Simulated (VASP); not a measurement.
Wanted: the native input for a VASP 6.6.1 run.

| Item | Value |
| --- | --- |
| Task | single point |
| Functional | r2SCAN |
| Potentials or basis | VASP PAW PBE potentials, release 64 (Ba_sv, O) |
| Cutoff | 660 eV |
| k mesh | 8 × 8 × 8 |
| Occupations | fermi-dirac, width 0.05 eV |
| Spin | no spin polarisation |
| Dipole correction | no |
| Further INCAR settings | ALGO = Normal; EDIFF = 1e-06; NBANDS = 15 |

Crystal: BaO.

```
Ba O
1.0
     0.00000    2.73154    2.73154
     2.73154    0.00000    2.73154
     2.73154    2.73154    0.00000
Ba O
1 1
Direct
  0.00000 0.00000 0.00000
  0.50000 0.50000 0.50000
```

These files were run (other wordings do the same):

POSCAR

```
BaO
1.0
    0.0000000000      2.7315430680      2.7315430680
    2.7315430680      0.0000000000      2.7315430680
    2.7315430680      2.7315430680      0.0000000000
Ba O
1 1
Direct
    0.0000000000      0.0000000000      0.0000000000
    0.5000000000      0.5000000000      0.5000000000
```

INCAR.step1

```
SYSTEM = BaO
ALGO = Normal
EDIFF = 1E-5
ENCUT = 660
GGA = PE
GGA_COMPAT = .FALSE.
ISMEAR = -1
LASPH = .TRUE.
LCHARG = .FALSE.
LREAL = .FALSE.
LWAVE = .TRUE.
NBANDS = 15
NELM = 120
PREC = Accurate
SIGMA = 0.05
```

INCAR.step2

```
SYSTEM = BaO
ALGO = Normal
EDIFF = 1E-6
ENCUT = 660
GGA_COMPAT = .FALSE.
ISIF = 2
ISMEAR = -1
ISTART = 1
LASPH = .TRUE.
LCHARG = .FALSE.
LMIXTAU = .TRUE.
LREAL = .FALSE.
LWAVE = .FALSE.
METAGGA = R2SCAN
NBANDS = 15
NELM = 120
PREC = Accurate
SIGMA = 0.05
```

KPOINTS

```
k-points
0
G
  8 8 8
  0 0 0
```

Potentials or basis: VASP PAW PBE potentials, release 64 (Ba_sv, O).

Command:

```sh
$ cat potpaw_PBE.64/Ba_sv/POTCAR potpaw_PBE.64/O/POTCAR > POTCAR
$ cp INCAR.step1 INCAR
$ mpirun -np 1 vasp_std > vasp.out
$ cp INCAR.step2 INCAR
$ mpirun -np 1 vasp_std > vasp.out
```

It gave:

- Pressure: 5.7 GPa
- Band gap on the k mesh: 2.16 eV

Caveat: the cell stands under pressure; the PAW data sets were made with another functional, which shifts forces and pressure a little; spin-orbit coupling is left out, which moves the levels of the heavy elements.

Run time: 33 s on 1 thread of Intel(R) Xeon(R) 6975P-C (Granite Rapids), with other jobs on the host, peak memory 0.2 GiB.
